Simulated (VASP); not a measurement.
# NaH4 (P6/mmm) in VASP: single point with LDA

Aim: the single point of NaH4 with LDA.

Program: VASP 6.6.1. These are calculated values, not measurements. Logs are shortened: lines on timing, memory, paths and dates and some standing lists are left out, and cuts for length are marked.

## Step 1: The cell of the first run

The structure is hexagonal, space group P6/mmm (No. 191). Conventional cell: a = 4.219 Å, b = 4.219 Å, c = 6.132 Å, α = 90.00°, β = 90.00°, γ = 120.00°. Within 4.8 Å of Na (site symmetry 6/mmm) lie 24 H at 3.63 to 4.22 Å and 6 Na at 4.22 Å. H (site symmetry 3m) has 1 H at 0.76 Å within 1.0 Å.

## Step 2: Single point, LDA

INCAR

```
ALGO = Normal
EDIFF = 1E-6
ENCUT = 500
GGA_COMPAT = False
ISIF = 2
ISMEAR = 0
LASPH = True
LCHARG = False
LREAL = False
LWAVE = False
NBANDS = 14
NELM = 120
PREC = Accurate
SIGMA = 0.1
```

KPOINTS

```
k-points
0
Gamma
  12 12 6
```

POSCAR

```
NaH4
1.0
    4.2188241154      0.0000000000      0.0000000000
   -2.1094120577      3.6536088580      0.0000000000
    0.0000000000      0.0000000000      6.1323679722
Na H
1 4
Direct
    0.0000000000      0.0000000000      0.0000000000
    0.3333333333      0.6666666667      0.4383318505
    0.3333333333      0.6666666667      0.5616681495
    0.6666666667      0.3333333333      0.4383318505
    0.6666666667      0.3333333333      0.5616681495
```

Potentials or basis: VASP PAW LDA potentials, release 64 (Na_pv, H).

On the command line:

```console
cat potpaw_LDA.64/Na_pv/POTCAR potpaw_LDA.64/H/POTCAR > POTCAR
mpirun -np 1 vasp_std > vasp.out
```

OUTCAR:

```text
EDIFF = 1E-6
   ENCUT = 500
   ISIF = 2
   ISMEAR = 0
   LASPH = True
   LREAL = False
   NELM = 120
   PREC = Accurate

 ion  position               nearest neighbor table
   1  0.000  0.000  0.000-
   2  0.333  0.667  0.438-   3 0.76
   3  0.333  0.667  0.562-   2 0.76
   4  0.667  0.333  0.438-   5 0.76
   5  0.667  0.333  0.562-   4 0.76

  LATTYP: Found a hexagonal cell.
 ALAT       =     4.2188241154
 C/A-ratio  =     1.4535727976

  Lattice vectors:

 A1 = (   4.2188241154,   0.0000000000,   0.0000000000)
 A2 = (  -2.1094120577,   3.6536088580,   0.0000000000)
 A3 = (   0.0000000000,   0.0000000000,   6.1323679722)

Analysis of symmetry for initial positions (statically):
=====================================================================
 Subroutine PRICEL returns:
 Original cell was already a primitive cell.

 Routine SETGRP: Setting up the symmetry group for a
 hexagonal supercell.

 Subroutine GETGRP returns: Found 24 space group operations
 (whereof 24 operations were pure point group operations)
 out of a pool of 24 trial point group operations.

The static configuration has the point symmetry D_6h.

Analysis of symmetry for dynamics (positions and initial velocities):
=====================================================================
 Subroutine PRICEL returns:
 Original cell was already a primitive cell.

 Routine SETGRP: Setting up the symmetry group for a
 hexagonal supercell.

 Subroutine GETGRP returns: Found 24 space group operations
 (whereof 24 operations were pure point group operations)
 out of a pool of 24 trial point group operations.

The dynamic configuration has the point symmetry D_6h.

 Subroutine INISYM returns: Found 24 space group operations
 (whereof 24 operations are pure point group operations),
 and found     1 'primitive' translations

----------------------------------------------------------------------------------------

                                     Primitive cell

  volume of cell :      94.5239

  direct lattice vectors                    reciprocal lattice vectors
     4.218824115  0.000000000  0.000000000     0.237032873  0.136850993  0.000000000
    -2.109412058  3.653608858  0.000000000     0.000000000  0.273701986  0.000000000
     0.000000000  0.000000000  6.132367972     0.000000000  0.000000000  0.163069145

[... 101 lines left out ...]
   NUPDOWN=      -1.0000    fix difference up-down
   EMIN   =  10.00;   EMAX   =-10.00  energy-range for DOS
   EFERMI =   0.00;   METHOD = LEGACY
   ISMEAR =     0;   SIGMA  =   0.10  broadening in eV -4-tet -1-fermi 0-gaus
   EFERMI_NEDOS =   21; number of points for ismear=-14 and -15
   IALGO  =     38    algorithm
   IMIX   =      4    mixing-type and parameters
     AMIX     =   0.40;   BMIX     =  1.00
     AMIX_MAG =   1.60;   BMIX_MAG =  1.00
  volume/ion in A,a.u.               =      18.90       127.58
  Fermi-wavevector in a.u.,A,eV,Ry     =   0.799267  1.510395  8.691777  0.638828
  Thomas-Fermi vector in A             =   1.906338
   LORBIT       =      0    0 simple, 1 ext, 2 COOP (PROOUT), +10 PAW based schemes
   GGA     = CA    functional components
   LHFCALC =     F    Hartree Fock is set to
   AEXX    =    0.0000 exact exchange contribution
   IVDW    =     0    specifies the selected vdW correction
   LEPSILON=     F    determine dielectric tensor
   LRPA    =     F    only Hartree local field effects (RPA)
 non-spin polarized calculation
 Gauss-broadening in eV      SIGMA  =   0.10
  energy-cutoff  :      500.00
  volume of cell :       94.52
 maximum number of plane-waves:      2421
 NGX is ok and might be reduce to    32

 number of electron      11.0000010 magnetization

 Free energy of the ion-electron system (eV)
  ---------------------------------------------------
  ext. energy  EPLUGINS =         0.00000000
  ---------------------------------------------------
  free energy    TOTEN  =       -14.58636789 eV

  energy without entropy =      -14.58390287  energy(sigma->0) =      -14.58513538

 E-fermi :  -1.0380     XC(G=0):  -5.9423

 val. band max:       -1.0838257810   @ k =   0.2500   0.0833   0.0000
 cond. band min:      -0.9969248431   @ k =   0.4167  -0.0000   0.5000
 fundamental gap:      0.0869009380
 Fermi energy:        -1.0380155659

 k-point     1 :       0.0000    0.0000    0.0000
  band No.  band energies     occupation
      1     -26.5505      2.00000
      2     -26.5252      2.00000
      3     -26.5252      2.00000
      4      -9.5489      2.00000
      5      -6.2654      2.00000
      6      -1.9946      2.00000
      7      -0.5218      0.00000
      8       5.5570      0.00000
      9       6.4009      0.00000
     10       6.4009      0.00000
     11       7.2642      0.00000
     12       7.2642      0.00000
     13       7.4012      0.00000
     14       8.3228      0.00000
[... 377 lines left out ...]
      1     -26.5499      2.00000
      2     -26.5302      2.00000
      3     -26.5264      2.00000
      4      -8.9192      2.00000
      5      -7.0795      2.00000
      6      -1.1656      1.92883
      7       1.0371      0.00000
      8       2.1869      0.00000
      9       3.6114      0.00000
     10       4.5511      0.00000
     11       5.3463      0.00000
     12       6.2967      0.00000
     13       7.0789      0.00000
     14       7.8542      0.00000

 [... further k-points ...]

------------------------ aborting loop because EDIFF is reached ----------------------------------------

  FORCE on cell =-STRESS in cart. coord.  units (eV):
  Direction    XX          YY          ZZ          XY          YZ          ZX
  --------------------------------------------------------------------------------------
  -------------------------------------------------------------------------------------
  Total       -0.5927308     -0.5927308      0.5155257      0.0000000      0.0000000      0.0000000
  in kB      -10.0467678    -10.0467678      8.7381443      0.0000000      0.0000000      0.0000000
  external PRESSURE =      -3.7851304 kB  Pullay stress =       0.0000000 kB

 VOLUME and BASIS-vectors are now :
 -----------------------------------------------------------------------------
  energy-cutoff  :      500.00
  volume of cell :       94.52
      direct lattice vectors                 reciprocal lattice vectors
     4.218824115  0.000000000  0.000000000     0.237032873  0.136850993  0.000000000
    -2.109412058  3.653608858  0.000000000     0.000000000  0.273701986  0.000000000
     0.000000000  0.000000000  6.132367972     0.000000000  0.000000000  0.163069145

 POSITION                                       TOTAL-FORCE (eV/Angst)
 -----------------------------------------------------------------------------------
      0.00000      0.00000      0.00000         0.000000      0.000000     -0.000000
     -0.00000      2.43574      2.68801         0.000000     -0.000000     -0.664180
     -0.00000      2.43574      3.44436         0.000000      0.000000      0.664180
      2.10941      1.21787      2.68801        -0.000000      0.000000     -0.664180
      2.10941      1.21787      3.44436        -0.000000      0.000000      0.664180
 -----------------------------------------------------------------------------------
    total drift:                               -0.000000      0.000000     -0.000000

  FREE ENERGIE OF THE ION-ELECTRON SYSTEM (eV)
  ---------------------------------------------------
  free  energy   TOTEN  =       -14.5863678882 eV

  energy  without entropy=      -14.5839028705  energy(sigma->0) =      -14.58513538
```

OSZICAR:

```text
N       E                     dE             d eps       ncg     rms          rms(c)
DAV:   1     0.427138218391E+02    0.42714E+02   -0.47451E+03  2134   0.566E+02
DAV:   2    -0.130265142617E+02   -0.55740E+02   -0.54117E+02  2242   0.166E+02
DAV:   3    -0.159912897048E+02   -0.29648E+01   -0.29591E+01  2782   0.396E+01
DAV:   4    -0.160232844095E+02   -0.31995E-01   -0.31991E-01  2284   0.478E+00
DAV:   5    -0.160238090141E+02   -0.52460E-03   -0.52460E-03  2704   0.610E-01    0.629E+00
DAV:   6    -0.150232060334E+02    0.10006E+01   -0.52765E-01  2358   0.241E+00    0.334E+00
DAV:   7    -0.145813374313E+02    0.44187E+00   -0.91693E-01  2400   0.304E+00    0.383E-01
DAV:   8    -0.145865128428E+02   -0.51754E-02   -0.29264E-02  2290   0.638E-01    0.111E-01
DAV:   9    -0.145863326341E+02    0.18021E-03   -0.14217E-03  2668   0.133E-01    0.369E-02
DAV:  10    -0.145863550530E+02   -0.22419E-04   -0.16562E-04  2342   0.662E-02    0.133E-02
DAV:  11    -0.145863681214E+02   -0.13068E-04   -0.13273E-05  2464   0.167E-02    0.574E-03
DAV:  12    -0.145863678882E+02    0.23327E-06   -0.96913E-07  2422   0.769E-03
   1 F= -.14586368E+02 E0= -.14585135E+02  d E =-.246502E-02
```

stdout:

```text
POSCAR found type information on POSCAR NaH
 POSCAR found :  2 types and       5 ions
 scaLAPACK will be used
 LDA part: xc-table for (Slater(with rela. corr.)+CA(PZ))
 , standard interpolation
 POSCAR, INCAR and KPOINTS ok, starting setup
 FFT: planning ... GRIDC
 FFT: planning ... GRID_SOFT
 FFT: planning ... GRID
 WAVECAR not read
 entering main loop
```

Run time: 43 s. Hardware: 1 thread of Intel Xeon 8481C, shared host; peak memory 0.22 GiB.

Results:

```yaml
Free_energy: -14.5864 eV
Pressure: -0.4 GPa
Largest_force: 0.664 eV/Å
Band_gap_on_the_k_mesh: zero (an odd number of electrons rules out a gap without spin polarisation)
```

Forces in eV/Å, atoms in the order of the input:
```
Na   0.000  0.000  0.000
H    0.000  0.000 -0.664
H    0.000  0.000  0.664
H    0.000  0.000 -0.664
H    0.000  0.000  0.664
```

Caveat: an odd number of electrons without spin polarisation forces a metal; a magnetic or distorted state may lie lower.

The gap in the log of VASP goes by the Fermi energy; the results here count the filled bands.